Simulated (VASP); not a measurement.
# InGa3P4 (P-43m) in VASP: a series of runs

The runs below take InGa3P4 through single point, with PBE.

Program: VASP 6.6.1. These are calculated values, not measurements. Logs are shortened: lines on timing, memory, paths and dates and some standing lists are left out, and cuts for length are marked.

## Step 1: The cell of the first run

The structure is cubic, space group P-43m (No. 215). The conventional cell has a = 5.506 Å, b = 5.506 Å, c = 5.506 Å, α = 90.00°, β = 90.00°, γ = 90.00°. Ga (site symmetry -42m) has 4 P at 2.35 Å within 3.1 Å. Within 3.1 Å of P (site symmetry 3m) lie 3 Ga at 2.35 Å and 1 In at 2.48 Å. In (site symmetry -43m) has 4 P at 2.48 Å within 3.3 Å.

## Step 2: Single point, PBE (20.86 Å³/atom)

File INCAR:

```
ALGO = Normal ; EDIFF = 1E-7
ENCUT = 520 ; GGA = PE
ISIF = 2 ; ISMEAR = 0
LASPH = T ; LCHARG = F
LREAL = F ; LWAVE = F
NBANDS = 46 ; NELM = 80
PREC = Accurate ; SIGMA = 0.01
```

File KPOINTS:

```
k-points
0
Gamma
  4 4 4
```

File POSCAR:

```
InGa3P4
1.0
    5.5055298979      0.0000000000      0.0000000000
    0.0000000000      5.5055298979      0.0000000000
    0.0000000000      0.0000000000      5.5055298979
Ga P In
3 4 1
Direct
    0.5000000000      0.0000000000      0.0000000000
    0.0000000000      0.5000000000      0.0000000000
    0.0000000000      0.0000000000      0.5000000000
    0.7600012713      0.2399987287      0.2399987287
    0.2399987287      0.7600012713      0.2399987287
    0.2399987287      0.2399987287      0.7600012713
    0.7600012713      0.7600012713      0.7600012713
    0.5000000000      0.5000000000      0.5000000000
```

Potentials or basis: VASP PAW PBE potentials, release 64 (Ga_d, P, In_d).

The run is started by

```
$ cat potpaw_PBE.64/Ga_d/POTCAR potpaw_PBE.64/P/POTCAR potpaw_PBE.64/In_d/POTCAR > POTCAR
$ mpirun -np 1 vasp_std > vasp.out
```

OUTCAR:

```text
EDIFF = 1E-7
   ENCUT = 520
   GGA = PE
   ISIF = 2
   ISMEAR = 0
   LASPH = T
   LREAL = F
   NELM = 80
   PREC = Accurate

 ion  position               nearest neighbor table
   1  0.500  0.000  0.000-   4 2.35   5 2.35   6 2.35   7 2.35
   2  0.000  0.500  0.000-   4 2.35   5 2.35   6 2.35   7 2.35
   3  0.000  0.000  0.500-   4 2.35   5 2.35   6 2.35   7 2.35
   4  0.760  0.240  0.240-   1 2.35   2 2.35   3 2.35   8 2.48
   5  0.240  0.760  0.240-   1 2.35   2 2.35   3 2.35   8 2.48
   6  0.240  0.240  0.760-   1 2.35   2 2.35   3 2.35   8 2.48
   7  0.760  0.760  0.760-   1 2.35   2 2.35   3 2.35   8 2.48
   8  0.500  0.500  0.500-   4 2.48   5 2.48   6 2.48   7 2.48

  LATTYP: Found a simple cubic cell.
 ALAT       =     5.5055298979

  Lattice vectors:

 A1 = (   5.5055298979,   0.0000000000,   0.0000000000)
 A2 = (   0.0000000000,   5.5055298979,   0.0000000000)
 A3 = (   0.0000000000,   0.0000000000,   5.5055298979)

Analysis of symmetry for initial positions (statically):
=====================================================================
 Subroutine PRICEL returns:
 Original cell was already a primitive cell.

 Routine SETGRP: Setting up the symmetry group for a
 simple cubic supercell.

 Subroutine GETGRP returns: Found 24 space group operations
 (whereof 24 operations were pure point group operations)
 out of a pool of 48 trial point group operations.

The static configuration has the point symmetry T_d .

Analysis of symmetry for dynamics (positions and initial velocities):
=====================================================================
 Subroutine PRICEL returns:
 Original cell was already a primitive cell.

 Routine SETGRP: Setting up the symmetry group for a
 simple cubic supercell.

 Subroutine GETGRP returns: Found 24 space group operations
 (whereof 24 operations were pure point group operations)
 out of a pool of 48 trial point group operations.

The dynamic configuration has the point symmetry T_d .

 Subroutine INISYM returns: Found 24 space group operations
 (whereof 24 operations are pure point group operations),
 and found     1 'primitive' translations

----------------------------------------------------------------------------------------

                                     Primitive cell

  volume of cell :     166.8773

  direct lattice vectors                    reciprocal lattice vectors
     5.505529898  0.000000000  0.000000000     0.181635559  0.000000000  0.000000000
     0.000000000  5.505529898  0.000000000     0.000000000  0.181635559  0.000000000
     0.000000000  0.000000000  5.505529898     0.000000000  0.000000000  0.181635559

  length of vectors
     5.505529898  5.505529898  5.505529898     0.181635559  0.181635559  0.181635559

  position of ions in fractional coordinates (direct lattice)
     0.500000000  0.000000000  0.000000000
     0.000000000  0.500000000  0.000000000
     0.000000000  0.000000000  0.500000000
     0.760001271  0.239998729  0.239998729
     0.239998729  0.760001271  0.239998729
     0.239998729  0.239998729  0.760001271
     0.760001271  0.760001271  0.760001271
     0.500000000  0.500000000  0.500000000

  ion indices of the primitive-cell ions
   primitive index   ion index
                 1           1
                 2           2
                 3           3
                 4           4
                 5           5
                 6           6
                 7           7
                 8           8

----------------------------------------------------------------------------------------

 KPOINTS: k-points

Automatic generation of k-mesh.
 Grid dimensions read from file:
 generate k-points for:    4    4    4

 Generating k-lattice:

  Cartesian coordinates                     Fractional coordinates (reciprocal lattice)
     0.045408890  0.000000000  0.000000000     0.250000000  0.000000000  0.000000000
     0.000000000  0.045408890  0.000000000     0.000000000  0.250000000  0.000000000
     0.000000000  0.000000000  0.045408890     0.000000000  0.000000000  0.250000000

  Length of vectors
     0.045408890  0.045408890  0.045408890

  Shift w.r.t. Gamma in fractional coordinates (k-lattice)
     0.000000000  0.000000000  0.000000000

 Subroutine IBZKPT returns following result:
 ===========================================

 Found     10 irreducible k-points:

 Following reciprocal coordinates:
            Coordinates               Weight
  0.000000  0.000000  0.000000      1.000000
  0.250000  0.000000  0.000000      6.000000
  0.500000  0.000000  0.000000      3.000000
  0.250000  0.250000  0.000000     12.000000
  0.500000  0.250000  0.000000     12.000000
  0.500000  0.500000  0.000000      3.000000
  0.250000  0.250000  0.250000      8.000000
  0.500000  0.250000  0.250000     12.000000
  0.500000  0.500000  0.250000      6.000000
  0.500000  0.500000  0.500000      1.000000
   k-points           NKPTS =     10   k-points in BZ     NKDIM =     10   number of bands    NBANDS=     46
   number of dos      NEDOS =    301   number of ions     NIONS =      8
   total plane-waves  NPLWV =  74088
   dimension x,y,z NGX =    42 NGY =   42 NGZ =   42
   dimension x,y,z NGXF=    84 NGYF=   84 NGZF=   84
   ions per type =               3   4   1
   NGX,Y,Z   is equivalent  to a cutoff of  12.68, 12.68, 12.68 a.u.
   NGXF,Y,Z  is equivalent  to a cutoff of  25.36, 25.36, 25.36 a.u.
 SYSTEM =  unknown system
   PREC   = accura    normal or accurate (medium, high low for compatibility)
   ISTART =      0    job   : 0-new  1-cont  2-samecut
   ICHARG =      2    charge: 1-file 2-atom 10-const
   ISPIN  =      1    spin polarized calculation?
   LNONCOLLINEAR =      F non collinear calculations
   LSORBIT =      F    spin-orbit coupling
   LASPH  =      T    aspherical Exc in radial PAW
   ENCUT  =  520.0 eV  38.22 Ry    6.18 a.u.  10.24 10.24 10.24*2*pi/ulx,y,z
   NELM   =     80;   NELMIN=  2; NELMDL= -5     # of ELM steps
   EDIFF  = 0.1E-06   stopping-criterion for ELM
   LREAL  =      F    real-space projection
   EDIFFG = 0.1E-05   stopping-criterion for IOM
   NSW    =      0    number of steps for IOM
   IBRION =     -1    ionic relax: 0-MD 1-quasi-New 2-CG
   NFREE  =      0    steps in history (QN), initial steepest desc. (CG)
   ISIF   =      2    stress and relaxation
   ISYM   =      2    0-nonsym 1-usesym 2-fastsym
   POTIM  = 0.5000    time-step for ionic-motion
   TEBEG  =    0.0;   TEEND  =   0.0 temperature during run
   PSTRESS=    0.0 pullay stress
   NELECT =      72.0000    total number of electrons
   NUPDOWN=      -1.0000    fix difference up-down
   EMIN   =  10.00;   EMAX   =-10.00  energy-range for DOS
   EFERMI =   0.00;   METHOD = LEGACY
   ISMEAR =     0;   SIGMA  =   0.01  broadening in eV -4-tet -1-fermi 0-gaus
   EFERMI_NEDOS =   21; number of points for ismear=-14 and -15
   IALGO  =     38    algorithm
   IMIX   =      4    mixing-type and parameters
     AMIX     =   0.40;   BMIX     =  1.00
     AMIX_MAG =   1.60;   BMIX_MAG =  1.00
  volume/ion in A,a.u.               =      20.86       140.77
  Fermi-wavevector in a.u.,A,eV,Ry     =   1.237048  2.337682 20.820828  1.530288
  Thomas-Fermi vector in A             =   2.371631
   LORBIT       =      0    0 simple, 1 ext, 2 COOP (PROOUT), +10 PAW based schemes
   GGA     = PE    functional components
   LHFCALC =     F    Hartree Fock is set to
   AEXX    =    0.0000 exact exchange contribution
   IVDW    =     0    specifies the selected vdW correction
   LEPSILON=     F    determine dielectric tensor
   LRPA    =     F    only Hartree local field effects (RPA)
 non-spin polarized calculation
 Gauss-broadening in eV      SIGMA  =   0.01
  energy-cutoff  :      520.00
  volume of cell :      166.88
 maximum number of plane-waves:      4632
 NGX is ok and might be reduce to    42
   NGX = 21   NGY = 21   NGZ = 21

 number of electron      71.9999983 magnetization

 Free energy of the ion-electron system (eV)
  ---------------------------------------------------
  ext. energy  EPLUGINS =         0.00000000
  ---------------------------------------------------
  free energy    TOTEN  =       -35.44808370 eV

  energy without entropy =      -35.44808370  energy(sigma->0) =      -35.44808370

 E-fermi :   5.2079     XC(G=0):  -9.8126

 val. band max:        5.1203361316   @ k =   0.0000   0.0000   0.0000
 cond. band min:       6.4703697878   @ k =   0.0000   0.0000   0.0000
 fundamental gap:      1.3500336562
 Fermi energy:         5.2079085442

 k-point     1 :       0.0000    0.0000    0.0000
  band No.  band energies     occupation
      1      -9.6062      2.00000
      2      -9.6062      2.00000
      3      -9.6062      2.00000
      4      -9.4938      2.00000
      5      -9.4938      2.00000
      6      -9.4938      2.00000
[... 38 lines left out ...]
     45       9.0928      0.00000
     46       9.0928      0.00000

 k-point     2 :       0.2500    0.0000    0.0000
  band No.  band energies     occupation
      1      -9.5976      2.00000
      2      -9.5976      2.00000
      3      -9.5944      2.00000
      4      -9.5107      2.00000
      5      -9.4894      2.00000
      6      -9.4894      2.00000
[... 38 lines left out ...]
     45      10.0181      0.00000
     46      10.0181      0.00000

 k-point     3 :       0.5000    0.0000    0.0000
  band No.  band energies     occupation
      1      -9.5876      2.00000
      2      -9.5876      2.00000
      3      -9.5752      2.00000
      4      -9.5343      2.00000
      5      -9.4802      2.00000
      6      -9.4802      2.00000
[... 38 lines left out ...]
     45      11.0150      0.00000
     46      11.0150      0.00000

 k-point     4 :       0.2500    0.2500    0.0000
  band No.  band energies     occupation
      1      -9.5921      2.00000
      2      -9.5894      2.00000
      3      -9.5850      2.00000
      4      -9.5218      2.00000
      5      -9.4881      2.00000
      6      -9.4876      2.00000
[... 38 lines left out ...]
     45       9.8759      0.00000
     46      10.6043      0.00000

 k-point     5 :       0.5000    0.2500    0.0000
  band No.  band energies     occupation
      1      -9.5853      2.00000
      2      -9.5801      2.00000
      3      -9.5694      2.00000
      4      -9.5408      2.00000
      5      -9.4833      2.00000
      6      -9.4808      2.00000
[... 38 lines left out ...]
     45      10.5561      0.00000
     46      10.5881      0.00000

 k-point     6 :       0.5000    0.5000    0.0000
  band No.  band energies     occupation
      1      -9.5822      2.00000
      2      -9.5638      2.00000
      3      -9.5638      2.00000
      4      -9.5569      2.00000
      5      -9.4800      2.00000
      6      -9.4799      2.00000
[... 38 lines left out ...]
     45      10.7793      0.00000
     46      10.8782      0.00000

 k-point     7 :       0.2500    0.2500    0.2500
  band No.  band energies     occupation
      1      -9.5892      2.00000
      2      -9.5806      2.00000
      3      -9.5806      2.00000
      4      -9.5327      2.00000
      5      -9.4868      2.00000
      6      -9.4868      2.00000
[... 38 lines left out ...]
     45      10.0258      0.00000
     46      11.0478      0.00000

 k-point     8 :       0.5000    0.2500    0.2500
  band No.  band energies     occupation
      1      -9.5845      2.00000
      2      -9.5756      2.00000
      3      -9.5675      2.00000
      4      -9.5486      2.00000
      5      -9.4847      2.00000
      6      -9.4821      2.00000
[... 38 lines left out ...]
     45      10.6988      0.00000
     46      10.9134      0.00000

 k-point     9 :       0.5000    0.5000    0.2500
  band No.  band energies     occupation
      1      -9.5829      2.00000
      2      -9.5658      2.00000
      3      -9.5658      2.00000
      4      -9.5621      2.00000
      5      -9.4831      2.00000
      6      -9.4831      2.00000
[... 38 lines left out ...]
     45      10.0666      0.00000
     46      10.3990      0.00000

 k-point    10 :       0.5000    0.5000    0.5000
  band No.  band energies     occupation
      1      -9.5829      2.00000
      2      -9.5679      2.00000
      3      -9.5679      2.00000
      4      -9.5679      2.00000
      5      -9.4858      2.00000
      6      -9.4858      2.00000
[... 38 lines left out ...]
     45       9.9708      0.00000
     46       9.9770      0.00000

------------------------ aborting loop because EDIFF is reached ----------------------------------------

  FORCE on cell =-STRESS in cart. coord.  units (eV):
  Direction    XX          YY          ZZ          XY          YZ          ZX
  --------------------------------------------------------------------------------------
  -------------------------------------------------------------------------------------
  Total        5.2802287      5.2802287      5.2802287      0.0000000      0.0000000      0.0000000
  in kB       50.6950944     50.6950944     50.6950944      0.0000000      0.0000000      0.0000000
  external PRESSURE =      50.6950944 kB  Pullay stress =       0.0000000 kB

 VOLUME and BASIS-vectors are now :
 -----------------------------------------------------------------------------
  energy-cutoff  :      520.00
  volume of cell :      166.88
      direct lattice vectors                 reciprocal lattice vectors
     5.505529898  0.000000000  0.000000000     0.181635559  0.000000000  0.000000000
     0.000000000  5.505529898  0.000000000     0.000000000  0.181635559  0.000000000
     0.000000000  0.000000000  5.505529898     0.000000000  0.000000000  0.181635559

 POSITION                                       TOTAL-FORCE (eV/Angst)
 -----------------------------------------------------------------------------------
      2.75276      0.00000      0.00000        -0.000000     -0.000000     -0.000000
      0.00000      2.75276      0.00000        -0.000000     -0.000000     -0.000000
      0.00000      0.00000      2.75276        -0.000000     -0.000000     -0.000000
      4.18421      1.32132      1.32132         0.036746     -0.036746     -0.036746
      1.32132      4.18421      1.32132        -0.036746      0.036746     -0.036746
      1.32132      1.32132      4.18421        -0.036746     -0.036746      0.036746
      4.18421      4.18421      4.18421         0.036746      0.036746      0.036746
      2.75276      2.75276      2.75276        -0.000000     -0.000000     -0.000000
 -----------------------------------------------------------------------------------
    total drift:                                0.000000      0.000000     -0.000000

  FREE ENERGIE OF THE ION-ELECTRON SYSTEM (eV)
  ---------------------------------------------------
  free  energy   TOTEN  =       -35.4480836957 eV

  energy  without entropy=      -35.4480836957  energy(sigma->0) =      -35.44808370
```

Wall time 74 s (1 thread of Intel Xeon 6975P-C (Granite Rapids), shared host); peak memory 0.29 GiB.

Results:

```yaml
Free_energy: -35.4481 eV
Pressure: 5.1 GPa
Largest_force: 0.064 eV/Å
Band_gap_on_the_k_mesh: 1.35 eV
```

Forces on the atoms (eV/Å):
```
Ga   0.000  0.000  0.000
Ga   0.000  0.000  0.000
Ga   0.000  0.000  0.000
P    0.037 -0.037 -0.037
P   -0.037  0.037 -0.037
P   -0.037 -0.037  0.037
P    0.037  0.037  0.037
In   0.000  0.000  0.000
```

Caveat: the cell stands under pressure; spin-orbit coupling is left out, which moves the levels of the heavy elements. A k mesh can miss the band edges.

[end of part 1 of 2]
